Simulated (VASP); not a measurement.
# HgTe (F-43m) in VASP: settings compared

The runs below take HgTe through single point, with RPBE, PBE.

Program: VASP 6.6.1. These are calculated values, not measurements. Logs are shortened: lines on timing, memory, paths and dates and some standing lists are left out, and cuts for length are marked.

### Step 1. The cell of the first run

Symmetry: F-43m, No. 216, cubic system. Conventional cell: a = 6.447 Å, b = 6.447 Å, c = 6.447 Å, α = 90.00°, β = 90.00°, γ = 90.00°. Within 3.7 Å of Hg (site symmetry -43m) lie 4 Te at 2.79 Å. Te (site symmetry -43m) has 4 Hg at 2.79 Å within 3.7 Å.

### Step 2. Single point, RPBE, collinear spin, zero start

Contents of INCAR:

```
SYSTEM = HgTe
PREC = Accurate ; ENCUT = 500
EDIFF = 1E-6 ; ISMEAR = 0
SIGMA = 0.1 ; LREAL = .False.
LASPH = .True. ; NELM = 200
ALGO = Normal ; ISIF = 2
LWAVE = .False. ; LCHARG = .True.
ISPIN = 2 ; MAGMOM = 0 0
LORBIT = 11 ; GGA = RP
LELF = .True. ; LVHAR = .True.
NBANDS = 20 ; GGA_COMPAT = .False.
```

Contents of KPOINTS:

```
Automatic mesh
0
Gamma
  12 12 12
  0 0 0
```

Contents of POSCAR:

```
HgTe
1.0
    0.0000000000      3.2234624893      3.2234624893
    3.2234624893      0.0000000000      3.2234624893
    3.2234624893      3.2234624893      0.0000000000
Hg Te
1 1
Direct
    0.0000000000      0.0000000000      0.0000000000
    0.2500000000      0.2500000000      0.2500000000
```

Potentials or basis: VASP PAW PBE potentials, release 64 (Hg, Te).

Started as:

```bash
$ cat potpaw_PBE.64/Hg/POTCAR potpaw_PBE.64/Te/POTCAR > POTCAR
$ mpirun -np 1 vasp_std > vasp.out
```

OUTCAR:

```text
SYSTEM = HgTe
   PREC = Accurate
   ENCUT = 500
   EDIFF = 1E-6
   ISMEAR = 0
   LREAL = .False.
   LASPH = .True.
   NELM = 200
   ISIF = 2
   ISPIN = 2
   LORBIT = 11
   GGA = RP

 ion  position               nearest neighbor table
   1  0.000  0.000  0.000-   2 2.79   2 2.79   2 2.79   2 2.79
   2  0.250  0.250  0.250-   1 2.79   1 2.79   1 2.79   1 2.79

  LATTYP: Found a face centered cubic cell.
 ALAT       =     6.4469249786

  Lattice vectors:

 A1 = (   0.0000000000,   3.2234624893,   3.2234624893)
 A2 = (   3.2234624893,   0.0000000000,   3.2234624893)
 A3 = (   3.2234624893,   3.2234624893,   0.0000000000)

Analysis of symmetry for initial positions (statically):
=====================================================================
 Subroutine PRICEL returns:
 Original cell was already a primitive cell.

 Routine SETGRP: Setting up the symmetry group for a
 face centered cubic supercell.

 Subroutine GETGRP returns: Found 24 space group operations
 (whereof 24 operations were pure point group operations)
 out of a pool of 48 trial point group operations.

The static configuration has the point symmetry T_d .

Analysis of symmetry for dynamics (positions and initial velocities):
=====================================================================
 Subroutine PRICEL returns:
 Original cell was already a primitive cell.

 Routine SETGRP: Setting up the symmetry group for a
 face centered cubic supercell.

 Subroutine GETGRP returns: Found 24 space group operations
 (whereof 24 operations were pure point group operations)
 out of a pool of 48 trial point group operations.

The dynamic configuration has the point symmetry T_d .

Analysis of structural, dynamic, and magnetic symmetry:
=====================================================================
 Subroutine PRICEL returns:
 Original cell was already a primitive cell.

 Routine SETGRP: Setting up the symmetry group for a
 face centered cubic supercell.

 Subroutine GETGRP returns: Found 24 space group operations
 (whereof 24 operations were pure point group operations)
 out of a pool of 48 trial point group operations.

The overall configuration has the point symmetry T_d .

 Subroutine INISYM returns: Found 24 space group operations
 (whereof 24 operations are pure point group operations),
 and found     1 'primitive' translations

[... 116 lines left out ...]
  Fermi-wavevector in a.u.,A,eV,Ry     =   1.056411  1.996328 15.184168  1.116005
  Thomas-Fermi vector in A             =   2.191646
   LORBIT       =     11    0 simple, 1 ext, 2 COOP (PROOUT), +10 PAW based schemes
   GGA     = RP    functional components
   LHFCALC =     F    Hartree Fock is set to
   AEXX    =    0.0000 exact exchange contribution
   IVDW    =     0    specifies the selected vdW correction
   LEPSILON=     F    determine dielectric tensor
   LRPA    =     F    only Hartree local field effects (RPA)
 spin polarized calculation
 Gauss-broadening in eV      SIGMA  =   0.10
  energy-cutoff  :      500.00
  volume of cell :       66.99
 maximum number of plane-waves:      1731
 NGX is ok and might be reduce to    36

 number of electron      18.0000001 magnetization       0.0000003

 number of electron      18.0000001 magnetization      -0.0000001

 Free energy of the ion-electron system (eV)
  ---------------------------------------------------
  ext. energy  EPLUGINS =         0.00000000
  ---------------------------------------------------
  free energy    TOTEN  =        -2.80810713 eV

  energy without entropy =       -2.80795368  energy(sigma->0) =       -2.80803041

 E-fermi :   3.3557     XC(G=0):  -8.5665

 val. band max:        3.2940641843   @ k =   0.0000   0.0000   0.0000
 cond. band min:       3.7857483771   @ k =   0.0833   0.0000   0.0000
 fundamental gap:      0.4916841928
 Fermi energy:         3.3556575409

 spin component 1

 k-point     1 :       0.0000    0.0000    0.0000
  band No.  band energies     occupation
      1      -8.7109      1.00000
      2      -4.1110      1.00000
      3      -4.1110      1.00000
      4      -4.1110      1.00000
      5      -3.5752      1.00000
      6      -3.5752      1.00000
[... 541 lines left out ...]
     19      16.7847      0.00000
     20      18.0676      0.00000

 [... further k-points ...]

 spin component 2

 k-point     1 :       0.0000    0.0000    0.0000
  band No.  band energies     occupation
      1      -8.7109      1.00000
      2      -4.1110      1.00000
      3      -4.1110      1.00000
      4      -4.1110      1.00000
      5      -3.5752      1.00000
      6      -3.5752      1.00000
[... 541 lines left out ...]
     19      16.7847      0.00000
     20      18.0676      0.00000

 [... further k-points ...]

------------------------ aborting loop because EDIFF is reached ----------------------------------------

  FORCE on cell =-STRESS in cart. coord.  units (eV):
  Direction    XX          YY          ZZ          XY          YZ          ZX
  --------------------------------------------------------------------------------------
  -------------------------------------------------------------------------------------
  Total        2.4459773      2.4459773      2.4459773     -0.0000000      0.0000000     -0.0000000
  in kB       58.5012504     58.5012504     58.5012504     -0.0000000      0.0000000     -0.0000000
  external PRESSURE =      58.5012504 kB  Pullay stress =       0.0000000 kB

 VOLUME and BASIS-vectors are now :
 -----------------------------------------------------------------------------
  energy-cutoff  :      500.00
  volume of cell :       66.99
      direct lattice vectors                 reciprocal lattice vectors
     0.000000000  3.223462489  3.223462489    -0.155112709  0.155112709  0.155112709
     3.223462489  0.000000000  3.223462489     0.155112709 -0.155112709  0.155112709
     3.223462489  3.223462489  0.000000000     0.155112709  0.155112709 -0.155112709

 POSITION                                       TOTAL-FORCE (eV/Angst)
 -----------------------------------------------------------------------------------
      0.00000      0.00000      0.00000        -0.000000     -0.000000     -0.000000
      1.61173      1.61173      1.61173         0.000000      0.000000      0.000000
 -----------------------------------------------------------------------------------
    total drift:                               -0.000000     -0.000000     -0.000000

  FREE ENERGIE OF THE ION-ELECTRON SYSTEM (eV)
  ---------------------------------------------------
  free  energy   TOTEN  =        -2.8081071287 eV

  energy  without entropy=       -2.8079536844  energy(sigma->0) =       -2.80803041

 total charge

# of ion       s       p       d       tot
------------------------------------------
    1        0.750   0.428   9.362  10.541
    2        1.365   1.997   0.034   3.396
--------------------------------------------------
tot          2.115   2.426   9.396  13.937

 magnetization (x)

# of ion       s       p       d       tot
------------------------------------------
    1        0.000   0.000   0.000   0.000
    2       -0.000   0.000  -0.000  -0.000
--------------------------------------------------
tot         -0.000   0.000   0.000  -0.000
```

stdout:

```text
POSCAR found type information on POSCAR HgTe
 POSCAR found :  2 types and       2 ions
 scaLAPACK will be used
 -----------------------------------------------------------------------------
|                                                                             |
|                                                                             |
|     You enforced a specific xc type in the INCAR file but a different       |
|     I HOPE YOU KNOW WHAT YOU ARE DOING!                                     |
|                                                                             |
 -----------------------------------------------------------------------------

 LDA part: xc-table for (Slater+PW92), standard interpolation
 POSCAR, INCAR and KPOINTS ok, starting setup
 FFT: planning ... GRIDC
 FFT: planning ... GRID_SOFT
 FFT: planning ... GRID
 WAVECAR not read
 entering main loop
```

It took 4.7 min on 1 thread of Oxide Virtual Turin-like, shared host; peak memory 0.3 GiB.

What came out:

```yaml
Free_energy: -2.8081 eV
Pressure: 5.9 GPa
Band_gap_on_the_k_mesh: zero (filled and empty bands touch)
Net_moment: 0.00 μB per cell
Valence_electrons_inside_the_program's_atomic_spheres: Hg 10.54; Te 3.40
```

Caveat: the cell stands under pressure; semilocal functionals underestimate gaps, and a narrow one can read as zero; the PAW data sets were made with another functional, which shifts forces and pressure a little; spin-orbit coupling is left out, which moves the levels of the heavy elements.

### Step 3. Single point, PBE, non-collinear spin, zero start, spin-orbit coupling

This run uses another cell than the first one, of 34.60 Å³/atom.

Contents of INCAR:

```
ALGO = Normal
EDIFF = 1E-6
ENCUT = 500
GGA = PE
GGA_COMPAT = False
ISIF = 2
ISMEAR = 0
LASPH = True
LCHARG = False
LNONCOLLINEAR = True
LORBIT = 11
LORBMOM = True
LREAL = False
LSORBIT = True
LWAVE = False
MAGMOM = 0 0 0 0 0 0
NBANDS = 30
NELM = 200
PREC = Accurate
SIGMA = 0.1
```

Contents of KPOINTS:

```
k-points
0
Gamma
  12 12 12
```

Contents of POSCAR:

```
HgTe
1.0
    0.0000000000      3.2585028703      3.2585028703
    3.2585028703      0.0000000000      3.2585028703
    3.2585028703      3.2585028703      0.0000000000
Hg Te
1 1
Direct
    0.0000000000      0.0000000000      0.0000000000
    0.2500000000      0.2500000000      0.2500000000
```

Potentials or basis: VASP PAW PBE potentials, release 64 (Hg, Te).

Started as:

```bash
$ cat potpaw_PBE.64/Hg/POTCAR potpaw_PBE.64/Te/POTCAR > POTCAR
$ mpirun -np 1 vasp_ncl > vasp.out
```

Run time: 11 min. Hardware: 1 thread of Oxide Virtual Turin-like, shared host; peak memory 0.57 GiB.

Results (log left out):

```yaml
Free_energy: -4.0180 eV
Pressure: 2.3 GPa
Net_moment: 0.00 μB per cell
Valence_electrons_inside_the_program's_atomic_spheres: Hg 10.52; Te 3.37
```

Moments on the atoms (μB; x, y, z):
```
Hg  0.00 0.00 0.00
Te  0.00 0.00 0.00
```

The gap in the log of VASP goes by the Fermi energy; the results here count the filled bands.